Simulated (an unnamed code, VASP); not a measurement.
# Two plane-wave programs on BeSe5

INCAR

```
ALGO = Normal
EDIFF = 1E-6
EDIFFG = -0.04
ENCUT = 600
GGA = PE
IBRION = 2
ISIF = 3
ISMEAR = 0
LASPH = True
LCHARG = False
LREAL = False
LWAVE = False
NELM = 100
NSW = 90
PREC = Accurate
SIGMA = 0.1
```

File KPOINTS:

```
k-points
0
Gamma
  4 4 4
```

File POSCAR:

```
BeSe5
1.0
    0.0000000000      4.2673061400      4.2673061400
    4.2673061400      0.0000000000      4.2673061400
    4.2673061400      4.2673061400      0.0000000000
Be Se
1 5
Direct
    0.2500000000      0.2500000000      0.2500000000
    0.3727328200      0.8757557300      0.8757557300
    0.8757557300      0.3727328200      0.8757557300
    0.8757557300      0.8757557300      0.3727328200
    0.8757557300      0.8757557300      0.8757557300
    0.5000000000      0.5000000000      0.5000000000
```

Input for the unnamed code:

```yaml
crystal:
  lattice:
    - [0.0, 4.26730614, 4.26730614]
    - [4.26730614, 0.0, 4.26730614]
    - [4.26730614, 4.26730614, 0.0]
  atoms:
    - { symbol: Be, position: [0.25, 0.25, 0.25] }
    - { symbol: Se, position: [0.37273282, 0.87575573, 0.87575573] }
    - { symbol: Se, position: [0.87575573, 0.37273282, 0.87575573] }
    - { symbol: Se, position: [0.87575573, 0.87575573, 0.37273282] }
    - { symbol: Se, position: [0.87575573, 0.87575573, 0.87575573] }
    - { symbol: Se, position: [0.5, 0.5, 0.5] }
basis:
  ecutwfc: 420
kpoints:
  mp_grid: { grid: [4, 4, 4] }
hamiltonian:
  xc: pbe
scf:
  occupations: { method: gaussian, width: 0.1 }
  lower_state_search: "off"
output:
  forces: true
  stress: true
  eigenvalues: true
relax:
  adjacent_minimum: "off"
  f_tol: 0.04
  max_steps: 70
  cell: { stress_tol: 0.4 }
```

Change from the starting cell: species swapped into the Be5Fe type (F-43m, No. 216).

Alike in both runs: task relaxation of cell and atoms; functional PBE; k mesh 4 × 4 × 4; occupations gaussian, width 0.1 eV; no spin polarisation.

```csv
,VASP,unnamed code
version,VASP 6.6.1,unnamed code
potentials or method,"VASP PAW PBE potentials, release 64 (Be, Se), cutoff 600 eV","scalar-relativistic, plane waves, PAW"
valence electrons in the cell,32,82
```

The unnamed code gave:

```
gap on the k mesh at the Fermi level, each at its own relaxed structure (eV) : none
relaxed volume (Å³/atom)                                                     : 21.56
relaxed cell length with the largest relative difference (Å)                 : 5.676
```

Problem. What did VASP give for the same quantities?

Solution. gap on the k mesh at the Fermi level, each at its own relaxed structure (eV): none; relaxed volume (Å³/atom): 21.57; relaxed cell length with the largest relative difference (Å): 5.678.

A gap of «none» marks a metal or a gap that the smearing closes. VASP's potentials hold 32 valence electrons a cell and the unnamed code's 82, so a difference there can come from the potentials and not from the codes.

Noted on VASP's run: the volume moved by over 15 %.

Cost of the runs:

- unnamed code: 19 s of wall time on 1 thread of an Intel Xeon at 2.8 GHz (Skylake/Cascade Lake), started by `dft run input.yaml --threads 1 --pin off --max-ram 2560MiB --backend cpu --events-out ev --progress --plain --runs-dir out`.

Each run was timed once on a shared host, so it is rough. The unnamed code's time covers its whole relaxation, of 5 steps. The unnamed code was a development build.
